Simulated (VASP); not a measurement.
Wanted: the native input for a VASP 6.6.1 run.

```
Task                   : relaxation of cell and atoms
Functional             : r2SCAN
Potentials or basis    : VASP PAW PBE potentials, release 64 (Cu, I)
Cutoff                 : 600 eV
k mesh                 : 6 × 6 × 6
Occupations            : gaussian, width 0.01 eV
Spin                   : no spin polarisation
Target pressure        : -2 GPa
Dipole correction      : no
Further INCAR settings : ALGO = Normal; EDIFF = 1e-06; IBRION = 2; EDIFFG = -0.002; NSW = 100; ISIF = 3
```

Crystal: CuI.

```
CELL_PARAMETERS angstrom
3.01170 3.01170 0.00000
-3.01170 3.01170 0.00000
0.00000 3.01170 3.01170
ATOMIC_POSITIONS crystal
Cu 0.75000 0.25000 0.50000
I 0.00000 0.00000 0.00000
```

One way to write it, as run:

POSCAR

```
CuI
1.0
    3.0116971668      3.0116971668      0.0000000000
   -3.0116971668      3.0116971668      0.0000000000
    0.0000000000      3.0116971668      3.0116971668
Cu I
1 1
Direct
    0.7500000000      0.2500000000      0.5000000000
    0.0000000000      0.0000000000      0.0000000000
```

INCAR.step1

```
ALGO = Normal
EDIFF = 1E-4
ENCUT = 600
GGA = PE
ISMEAR = 0
LASPH = True
LCHARG = False
LREAL = False
LWAVE = True
NELM = 80
PREC = Accurate
SIGMA = 0.01
```

INCAR.step2

```
ALGO = Normal
EDIFF = 1E-6
EDIFFG = -0.002
ENCUT = 600
IBRION = 2
ISIF = 3
ISMEAR = 0
ISTART = 1
LASPH = True
LCHARG = False
LMIXTAU = True
LREAL = False
LWAVE = False
METAGGA = R2SCAN
NELM = 80
NSW = 100
PREC = Accurate
PSTRESS = -20.0
SIGMA = 0.01
```

KPOINTS

```
k-points
0
Gamma
  6 6 6
```

Potentials or basis: VASP PAW PBE potentials, release 64 (Cu, I).

Command:

```bash
$ cat potpaw_PBE.64/Cu/POTCAR potpaw_PBE.64/I/POTCAR > POTCAR
$ cp INCAR.step1 INCAR
$ mpirun -np 1 vasp_std > vasp.out
$ cp INCAR.step2 INCAR
$ mpirun -np 1 vasp_std > vasp.out
```

Results of the run:

The relaxed volume is 28.77 Å³/atom and the relaxed cell is a = 4.333 Å, b = 4.333 Å, c = 4.333 Å, α = 60.00°, β = 60.00°, γ = 90.00°. The space group after relaxing (to 0.1 Å) is F-43m (No. 216) and the energy change on relaxing (the run minimises the enthalpy) is +9.6 meV/atom. The ionic steps are 8. The pressure after relaxing is -2.0 GPa and the band gap on the k mesh is 1.52 eV.

Caveat: the cell is relaxed towards a set pressure, so the run minimises the enthalpy, not the energy; the PAW data sets were made with another functional, which shifts forces and pressure a little; spin-orbit coupling is left out, which moves the levels of the heavy elements.

Run time: 4.1 min on 1 thread of AMD EPYC 7R13 Processor (Zen 3), on a shared host, peak memory 0.2 GiB.
